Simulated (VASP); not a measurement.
# CdTe in VASP: further runs, part 2 of 2

VASP 6.6.1.

## Step 3: Single point, PBE (strain +2.0%)

Contents of INCAR:

```
PREC = Accurate
ENCUT = 520
EDIFF = 1E-6
ISMEAR = -1
SIGMA = 0.02
LREAL = F
LASPH = T
NELM = 60
ALGO = Normal
ISIF = 2
LWAVE = F
LCHARG = F
GGA = PE
NBANDS = 16
```

Contents of KPOINTS:

```
regular mesh
0
Gamma
  6 6 6
```

Contents of POSCAR:

```
CdTe
1.0
    0.0000000000      3.3455542182      3.3455542182
    3.3455542182      0.0000000000      3.3455542182
    3.3455542182      3.3455542182      0.0000000000
Cd Te
1 1
Direct
    0.0000000000      0.0000000000      0.0000000000
    0.2500000000      0.2500000000      0.2500000000
```

Potentials or basis: VASP PAW PBE potentials, release 64 (Cd, Te).

Launch:

```sh
> cat potpaw_PBE.64/Cd/POTCAR potpaw_PBE.64/Te/POTCAR > POTCAR
> mpirun -np 1 vasp_std > vasp.out
```

OUTCAR:

```text
PREC = Accurate
   ENCUT = 520
   EDIFF = 1E-6
   ISMEAR = -1
   LREAL = F
   LASPH = T
   NELM = 60
   ISIF = 2
   GGA = PE

 ion  position               nearest neighbor table
   1  0.000  0.000  0.000-   2 2.90   2 2.90   2 2.90   2 2.90
   2  0.250  0.250  0.250-   1 2.90   1 2.90   1 2.90   1 2.90

  LATTYP: Found a face centered cubic cell.
 ALAT       =     6.6911084364

  Lattice vectors:

[... 476 lines left out ...]
     15      12.2034      0.00000
     16      12.5639      0.00000

------------------------ aborting loop because EDIFF is reached ----------------------------------------

  FORCE on cell =-STRESS in cart. coord.  units (eV):
  Direction    XX          YY          ZZ          XY          YZ          ZX
  --------------------------------------------------------------------------------------
  -------------------------------------------------------------------------------------
  Total       -0.4464426     -0.4464426     -0.4464426     -0.0000000      0.0000000     -0.0000000
  in kB       -9.5508486     -9.5508486     -9.5508486     -0.0000000      0.0000000     -0.0000000
  external PRESSURE =      -9.5508486 kB  Pullay stress =       0.0000000 kB

 VOLUME and BASIS-vectors are now :
 -----------------------------------------------------------------------------
  energy-cutoff  :      520.00
  volume of cell :       74.89
      direct lattice vectors                 reciprocal lattice vectors
     0.000000000  3.345554218  3.345554218    -0.149452069  0.149452069  0.149452069
     3.345554218  0.000000000  3.345554218     0.149452069 -0.149452069  0.149452069
     3.345554218  3.345554218  0.000000000     0.149452069  0.149452069 -0.149452069

 POSITION                                       TOTAL-FORCE (eV/Angst)
 -----------------------------------------------------------------------------------
      0.00000      0.00000      0.00000         0.000000      0.000000     -0.000000
      1.67278      1.67278      1.67278        -0.000000     -0.000000      0.000000
 -----------------------------------------------------------------------------------
    total drift:                               -0.000000     -0.000000     -0.000000

  FREE ENERGIE OF THE ION-ELECTRON SYSTEM (eV)
  ---------------------------------------------------
  free  energy   TOTEN  =        -4.8003960533 eV

  energy  without entropy=       -4.8003960077  energy(sigma->0) =       -4.80039603
```

OSZICAR:

```text
N       E                     dE             d eps       ncg     rms          rms(c)
DAV:   1     0.987734204397E+02    0.98773E+02   -0.78961E+03   512   0.946E+02
DAV:   2    -0.145787207107E+01   -0.10023E+03   -0.94812E+02   624   0.234E+02
DAV:   3    -0.500648885796E+01   -0.35486E+01   -0.35445E+01   624   0.458E+01
DAV:   4    -0.504127388780E+01   -0.34785E-01   -0.34783E-01   784   0.393E+00
DAV:   5    -0.504135609326E+01   -0.82205E-04   -0.82205E-04   680   0.183E-01    0.461E+00
DAV:   6    -0.481398505464E+01    0.22737E+00   -0.38291E-01   592   0.682E+00    0.392E+00
DAV:   7    -0.479890242654E+01    0.15083E-01   -0.98313E-02   584   0.198E+00    0.157E+00
DAV:   8    -0.479991940500E+01   -0.10170E-02   -0.94125E-03   576   0.106E+00    0.423E-01
DAV:   9    -0.480029451961E+01   -0.37511E-03   -0.99018E-04   600   0.300E-01    0.885E-02
DAV:  10    -0.480035221765E+01   -0.57698E-04   -0.10483E-04   632   0.983E-02    0.539E-02
DAV:  11    -0.480039683624E+01   -0.44619E-04   -0.79164E-05   584   0.499E-02    0.338E-02
DAV:  12    -0.480039605328E+01    0.78296E-06   -0.29150E-06   632   0.121E-02
   1 F= -.48003961E+01 E0= -.48003960E+01  d E =-.456060E-07
```

It took 24 s on 1 thread of Intel Xeon 6975P-C, shared host; peak memory 0.21 GiB.

What came out:

| Item | Value |
| --- | --- |
| Free energy | -4.8004 eV |
| Pressure | -1.0 GPa |
| Band gap on the k mesh | 0.49 eV, direct |

Levels at points of the mesh, in eV from the valence-band top:
```tsv
k point	band 7	band 8	band 9	band 10	band 11	band 12
(0.00, 0.00, 0.00)	0.00	0.00	0.00	0.49	4.65	4.65
(0.50, 0.00, 0.00)	-3.91	-0.64	-0.64	1.72	5.21	5.21
(0.50, 0.50, 0.00)	-3.87	-1.56	-1.56	2.66	2.80	8.35
```

Caveat: the cell differs from its parent crystal (strain +2.0%); spin-orbit coupling is left out, which moves the levels of the heavy elements.

## Step 4: Single point, PBE (shear xy strain +1.0%)

Contents of INCAR:

```
ALGO = Normal
EDIFF = 1E-7
ENCUT = 520
GGA = PE
ISIF = 2
ISMEAR = 0
LASPH = True
LCHARG = True
LELF = True
LREAL = False
LVHAR = True
LWAVE = False
NBANDS = 16
NELM = 80
PREC = Accurate
SIGMA = 0.01
```

Contents of KPOINTS:

```
k-points
0
Gamma
  4 4 4
```

Contents of POSCAR:

```
CdTe
1.0
    0.0163997756      3.2799551159      3.2799551159
    3.2799551159      0.0163997756      3.2799551159
    3.2963548915      3.2963548915      0.0000000000
Cd Te
1 1
Direct
    0.0009837482      0.0009837482     -0.0009837482
    0.2490162518      0.2490162518      0.2509837482
```

Potentials or basis: VASP PAW PBE potentials, release 64 (Cd, Te).

Launch:

```sh
> cat potpaw_PBE.64/Cd/POTCAR potpaw_PBE.64/Te/POTCAR > POTCAR
> mpirun -np 1 vasp_std > vasp.out
```

OUTCAR:

```text
EDIFF = 1E-7
   ENCUT = 520
   GGA = PE
   ISIF = 2
   ISMEAR = 0
   LASPH = True
   LREAL = False
   NELM = 80
   PREC = Accurate

 ion  position               nearest neighbor table
   1  0.001  0.001  0.999-   2 2.84   2 2.84   2 2.84   2 2.84
   2  0.249  0.249  0.251-   1 2.84   1 2.84   1 2.84   1 2.84

  LATTYP: Found a body centered orthorhombic cell.
 ALAT       =     4.6153642238
 B/A-ratio  =     1.0100502513
 C/A-ratio  =     1.4213201632

  Lattice vectors:
[... 521 lines left out ...]

------------------------ aborting loop because EDIFF is reached ----------------------------------------

  FORCE on cell =-STRESS in cart. coord.  units (eV):
  Direction    XX          YY          ZZ          XY          YZ          ZX
  --------------------------------------------------------------------------------------
  -------------------------------------------------------------------------------------
  Total        0.5781639      0.5781639      0.5773974     -0.0806301      0.0000000      0.0000000
  in kB       13.1261902     13.1261902     13.1087895     -1.8305651      0.0000000      0.0000000
  external PRESSURE =      13.1203900 kB  Pullay stress =       0.0000000 kB

 VOLUME and BASIS-vectors are now :
 -----------------------------------------------------------------------------
  energy-cutoff  :      520.00
  volume of cell :       70.57
      direct lattice vectors                 reciprocal lattice vectors
     0.016399776  3.279955116  3.279955116    -0.153207146  0.153207146  0.152441110
     3.279955116  0.016399776  3.279955116     0.153207146 -0.153207146  0.152441110
     3.296354892  3.296354892  0.000000000     0.151682697  0.151682697 -0.152441110

 POSITION                                       TOTAL-FORCE (eV/Angst)
 -----------------------------------------------------------------------------------
      3.29635      3.29635      0.00645        -0.000000     -0.000000      0.000149
      1.64818      1.64818      1.63352         0.000000      0.000000     -0.000149
 -----------------------------------------------------------------------------------
    total drift:                               -0.000000     -0.000000     -0.000533

  FREE ENERGIE OF THE ION-ELECTRON SYSTEM (eV)
  ---------------------------------------------------
  free  energy   TOTEN  =        -4.7455413360 eV

  energy  without entropy=       -4.7455413360  energy(sigma->0) =       -4.74554134
```

OSZICAR:

```text
N       E                     dE             d eps       ncg     rms          rms(c)
DAV:   1     0.101705859743E+03    0.10171E+03   -0.82034E+03   576   0.971E+02
DAV:   2    -0.125820587139E+01   -0.10296E+03   -0.97884E+02   680   0.234E+02
DAV:   3    -0.495565403899E+01   -0.36974E+01   -0.36924E+01   680   0.462E+01
DAV:   4    -0.499211112301E+01   -0.36457E-01   -0.36455E-01   904   0.405E+00
DAV:   5    -0.499219599195E+01   -0.84869E-04   -0.84869E-04   696   0.182E-01    0.517E+00
DAV:   6    -0.476088530034E+01    0.23131E+00   -0.39252E-01   712   0.721E+00    0.430E+00
DAV:   7    -0.474379985841E+01    0.17085E-01   -0.11391E-01   648   0.213E+00    0.169E+00
DAV:   8    -0.474498466906E+01   -0.11848E-02   -0.10955E-02   728   0.116E+00    0.492E-01
DAV:   9    -0.474540506769E+01   -0.42040E-03   -0.92649E-04   656   0.301E-01    0.113E-01
DAV:  10    -0.474549235748E+01   -0.87290E-04   -0.12328E-04   752   0.966E-02    0.537E-02
DAV:  11    -0.474554260928E+01   -0.50252E-04   -0.91055E-05   624   0.551E-02    0.365E-02
DAV:  12    -0.474554143614E+01    0.11731E-05   -0.35610E-06   736   0.137E-02    0.214E-02
DAV:  13    -0.474554128915E+01    0.14698E-06   -0.44837E-07   744   0.319E-03    0.142E-02
DAV:  14    -0.474554131881E+01   -0.29652E-07   -0.11228E-06   656   0.574E-03    0.570E-03
DAV:  15    -0.474554133596E+01   -0.17158E-07   -0.66896E-08   648   0.214E-03
   1 F= -.47455413E+01 E0= -.47455413E+01  d E =-.154661E-19
```

It took 32 s on 1 thread of Intel Xeon 6975P-C, shared host; peak memory 0.21 GiB.

What came out:

| Quantity | Value |
| --- | --- |
| Free energy | -4.7455 eV |
| Pressure | 1.3 GPa |
| Band gap on the k mesh | 0.62 eV, direct |

Stress tensor (GPa, compression positive):
```
 1.31 -0.18  0.00
-0.18  1.31  0.00
 0.00  0.00  1.31
```

Caveat: the cell differs from its parent crystal (shear xy strain +1.0%); spin-orbit coupling is left out, which moves the levels of the heavy elements.

## Step 5: The runs side by side

| cell | k mesh | smearing | gap on the mesh (eV) | pressure (GPa) |
| --- | --- | --- | --- | --- |
| a = 4.639 Å, angles 60.0°, 2 atoms | 6 × 6 × 6 | fermi-dirac 0.02 eV | 0.66 | 1.1 |
| a = 4.731 Å, angles 60.0°, 2 atoms | 6 × 6 × 6 | fermi-dirac 0.02 eV | 0.49 | -1.0 |
| a = 4.639, b = 4.639, c = 4.662 Å, angles 59.8, 59.8, 59.7°, 2 atoms | 4 × 4 × 4 | gaussian 0.01 eV | 0.62 | 1.3 |

Alike in all rows: task single point; level PBE; potentials or basis VASP PAW PBE potentials, release 64 (Cd, Te); no spin polarisation; cutoff (eV) 520.

Caveats: spin-orbit coupling is left out, which moves the levels of the heavy elements.

Total energies depend on the potentials used, so only differences within one code and one set of settings carry meaning.
